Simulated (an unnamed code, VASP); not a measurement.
**Two plane-wave programs on Si4O7**

INCAR

```
SYSTEM = Si4O7
PREC = Accurate ; ENCUT = 520
EDIFF = 1E-6 ; ISMEAR = 0
SIGMA = 0.05 ; LREAL = .FALSE.
LASPH = .TRUE. ; NELM = 120
ALGO = Normal ; ISIF = 2
LWAVE = .FALSE. ; LCHARG = .FALSE.
GGA = PS ; NBANDS = 40
GGA_COMPAT = .FALSE.
```

The input KPOINTS:

```
Automatic mesh
0
G
  4 4 4
  0 0 0
```

The input POSCAR:

```
Si4O7
1.0
    5.0280710683      0.0000000000      0.0000000000
    0.0000000000      5.0280710683      0.0000000000
    0.0000000000      0.0000000000      7.0088699743
Si O
4 7
Direct
    0.2980688188      0.2980688188      0.0000000000
    0.2019311812      0.7980688188      0.2500000000
    0.7019311812      0.7019311812      0.5000000000
    0.7980688188      0.2019311812      0.7500000000
    0.3980464015      0.7395636083      0.4283767439
    0.7604363917      0.8980464015      0.6783767439
    0.6019535985      0.2604363917      0.9283767439
    0.7395636083      0.3980464015      0.5716232561
    0.8980464015      0.7604363917      0.3216232561
    0.2421727062      0.1644535985      0.1650325579
    0.1019535985      0.2395636083      0.8216232561
```

Input for the unnamed code:

```yaml
crystal:
  lattice:
    - [5.0280710683, 0.0, 0.0]
    - [0.0, 5.0280710683, 0.0]
    - [0.0, 0.0, 7.0088699743]
  atoms:
    - { symbol: Si, position: [0.2980688188, 0.2980688188, 0.0] }
    - { symbol: Si, position: [0.2019311812, 0.7980688188, 0.25] }
    - { symbol: Si, position: [0.7019311812, 0.7019311812, 0.5] }
    - { symbol: Si, position: [0.7980688188, 0.2019311812, 0.75] }
    - { symbol: O, position: [0.3980464015, 0.7395636083, 0.4283767439] }
    - { symbol: O, position: [0.7604363917, 0.8980464015, 0.6783767439] }
    - { symbol: O, position: [0.6019535985, 0.2604363917, 0.9283767439] }
    - { symbol: O, position: [0.7395636083, 0.3980464015, 0.5716232561] }
    - { symbol: O, position: [0.8980464015, 0.7604363917, 0.3216232561] }
    - { symbol: O, position: [0.2421727062, 0.1644535985, 0.1650325579] }
    - { symbol: O, position: [0.1019535985, 0.2395636083, 0.8216232561] }
basis:
  ecutwfc: 420
kpoints:
  mp_grid: { grid: [4, 4, 4] }
hamiltonian:
  xc: pbesol
  pseudopotentials: { kind: paw, paw: { folder: soft_1 } }
scf:
  occupations: { method: gaussian, width: 0.05 }
output:
  forces: true
  stress: true
  eigenvalues: true
  write_density: true
  write_potential: true
  elf: true
  volumetric_format: npy
```

Change from the starting cell: O vacancy; atom 10 moved 0.875 of the way to it and +0.000 Å across, host rigid.

Alike in both runs: task single point; functional PBEsol; k mesh 4 × 4 × 4; occupations gaussian, width 0.05 eV; no spin polarisation.

|  | VASP | unnamed code |
| --- | --- | --- |
| version | VASP 6.6.1 | unnamed code |
| potentials or method | VASP PAW PBE potentials, release 64 (Si, O) | scalar-relativistic, plane waves, PAW |
| plane-wave cutoff (eV) | 520 | 420 |
| valence electrons in the cell | 58 | 58 |

The unnamed code gave:

| Property | Result |
| --- | --- |
| gap on the k mesh at the Fermi level (eV) | 2.00 |
| least direct gap on the mesh (eV) | 2.06 |
| pressure (GPa) | 4.6 |
| traceless stress, the component that is largest in VASP (GPa) | -9.34 |
| rms of the force components (eV/Å) | 4.189 |

Which values does VASP return?

gap on the k mesh at the Fermi level (eV): 2.00; least direct gap on the mesh (eV): 2.05; pressure (GPa): 4.8; traceless stress, the component that is largest in VASP (GPa): -9.36; rms of the force components (eV/Å): 4.191.

VASP's potentials were made for PBE, not for PBEsol, and the unnamed code warns of the same on its side. Atom by atom the forces differ by 0.031 eV/Å (rms over components).

Cost of the runs:

- unnamed code: 12 s of wall time on 4 threads of an Arm Neoverse V1, started by `dft run input.yaml --threads 4 --pin off --max-ram 8192MiB --backend cpu --events-out ev --progress --plain --runs-dir out`.

Each time is that of a single run on a shared host, so it is rough. A run may also have computed things that aren't shown. The unnamed code was a development build.
